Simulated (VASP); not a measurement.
A run of VASP 6.6.1 is set up as follows.

INCAR

```
PREC     = Accurate       # precision mode
ENCUT    = 500            # plane-wave cutoff, eV
EDIFF    = 1E-6           # SCF threshold, eV
ISMEAR   = 0              # smearing method
SIGMA    = 0.2            # smearing width, eV
LREAL    = F              # projectors in reciprocal space
LASPH    = T              # aspherical terms in the spheres
NELM     = 120            # most SCF steps
ALGO     = Normal         # electronic algorithm
ISIF     = 2              # what is computed and relaxed
LWAVE    = F              # write WAVECAR
LCHARG   = F              # write CHGCAR
GGA      = PE             # functional
NBANDS   = 14             # bands
GGA_COMPAT= F
```

File KPOINTS:

```
Automatic mesh
0
Gamma
  6 6 5
```

File POSCAR:

```
Si2P
1.0
    3.0201573699     -1.7448239909      0.0388010068
    3.0201573699      1.7448239909      0.0388010068
   -0.0586912655      0.0000000000      4.4427371323
Si P
2 1
Direct
    0.0000433189      0.6667102125      0.8238215750
    0.3332897875      0.9999566811      0.1761784250
    0.6666678936      0.3333321064      0.5000000000
```

Potentials or basis: VASP PAW PBE potentials, release 64 (Si, P).

Run with:

```bash
$ cat potpaw_PBE.64/Si/POTCAR potpaw_PBE.64/P/POTCAR > POTCAR
$ mpirun -np 1 vasp_std > vasp.out
```

**Question.** Predict the pressure.

**Answer.** -0.1 GPa.

**Question.** Estimate the band gap on the k mesh.

**Answer.** Zero (an odd number of electrons rules out a gap without spin polarisation).

Stress tensor (GPa, compression positive):
```
-0.05  0.00  0.06
 0.00 -0.15  0.00
 0.06  0.00 -0.07
```

Caveat: an odd number of electrons without spin polarisation forces a metal; a magnetic or distorted state may lie lower.

Time and hardware: the PBE single point behind this (3 atoms in its input) took 35 s of wall time on one MPI rank of Intel Xeon 8481C. The host was shared with other jobs.
